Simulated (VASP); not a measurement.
**ZnS: single point with PBE+D3(BJ)**

Crystal: ZnS.

```xyz
2
Lattice="0.0000 2.6878 2.6878 2.6878 0.0000 2.6878 2.6878 2.6878 0.0000" Properties=species:S:1:pos:R:3 pbc="T T T"
Zn    0.0000    0.0000    0.0000
S     1.3439    1.3439    1.3439
```

- Program: VASP 6.6.1
- Task: single point
- Functional: PBE
- Dispersion: D3(BJ)
- Potentials or basis: VASP PAW PBE potentials, release 64 (Zn, S)
- Cutoff: 500 eV
- k mesh: 10 × 10 × 10
- Occupations: gaussian, width 0.02 eV
- Spin: no spin polarisation
- Dipole correction: no
- Further INCAR settings: ALGO = Normal; EDIFF = 1e-06; NBANDS = 16

| Item | Value |
| --- | --- |
| Pressure | 0.2 GPa |
| Band gap on the k mesh | 2.18 eV |
| Dispersion energy per atom | -0.314 eV |

Levels at points of the mesh, in eV from the valence-band top:
```tsv
k point	band 5	band 6	band 7	band 8	band 9	band 10	band 11	band 12	band 13	band 14
(0.00, 0.00, 0.00)	-5.89	-5.89	0.00	0.00	0.00	2.18	6.39	6.39	6.39	11.78
(0.50, 0.00, 0.00)	-5.85	-5.68	-5.40	-0.89	-0.89	3.34	6.92	6.92	8.94	12.24
(0.50, 0.50, 0.00)	-5.81	-5.66	-4.62	-2.28	-2.28	3.37	4.07	11.09	12.08	12.08
```

Run time: 19 s on 1 thread of Intel Xeon 8481C, on a shared host, peak memory 0.18 GiB.
